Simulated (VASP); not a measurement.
The system is HfSi3O2.

```
CELL_PARAMETERS angstrom
3.93349 0.00000 0.00000
-1.96674 3.40650 0.00000
0.00000 0.00000 7.10854
ATOMIC_POSITIONS crystal
Hf 0.00000 0.00000 0.50000
Si 0.00000 0.00000 0.24621
Si 0.00000 0.00000 0.75379
Si 0.00000 0.00000 0.00000
O 0.33333 0.66667 0.00000
O 0.66667 0.33333 0.00000
```

The cell was generated, and may not be a known phase.

```yaml
Program: VASP 6.6.1
Task: relaxation of cell and atoms
Functional: PBE
Potentials_or_basis: VASP PAW PBE potentials, release 64 (Hf_pv, Si, O)
Cutoff: 600 eV
k_mesh: 5 × 5 × 3
Occupations: gaussian, width 0.2 eV
Spin: no spin polarisation
```

At the start: pressure 65.4 GPa; volume 15.88 Å³/atom.

How do energy, volume and symmetry change on relaxing?

Over 12 steps the energy falls by 3318.9 meV/atom and the volume is 16.56 Å³/atom (+4.3 %); space group P6/mmm (No. 191, to 0.1 Å) before and after.

Step by step:
```
step  energy change (eV)  largest force (eV/Å)  pressure (GPa)  volume (Å³)
   1              0.0000                1.0411           65.42        95.25
   2             -6.1512                0.4338          -27.60       169.23
   3            -17.7512                0.3733          -17.35       131.42
   4            -18.0636                0.6158          -15.19       128.35
   5            -18.1973                1.0333          -10.89       123.68
   6            -18.2077                0.9693          -11.64       124.38
   7            -19.8196                0.2139           -3.10       103.63
   8            -19.8877                0.4746            0.19        99.87
   9            -19.8883                0.5083            0.64        99.41
  10            -19.9084                0.2454           -0.23        99.67
  11            -19.9085                0.2248           -0.29        99.69
  12            -19.9133                0.0195            0.15        99.34
```

Final structure:
```
CELL_PARAMETERS angstrom
3.39753 0.00000 0.00000
-1.69876 2.94234 0.00000
0.00000 0.00000 9.93698
ATOMIC_POSITIONS crystal
Hf 0.00000 0.00000 0.50000
Si 0.00000 0.00000 0.24007
Si 0.00000 0.00000 0.75993
Si 0.00000 0.00000 0.00000
O 0.33333 0.66667 0.00000
O 0.66667 0.33333 0.00000
```

Caveat: the k points lie up to 0.43 Å⁻¹ apart in the final cell, too coarse for converged energies and pressures of a metal; a cell axis changed by over 15 % at a fixed basis, so the end point is rough.

Cost: the PBE cell relaxation behind this (6 atoms in its input) took 7 min of wall time on one MPI rank of Intel Xeon 8481C. Command: `mpirun -np 1 vasp_std > vasp.out`. The host was shared with other jobs.
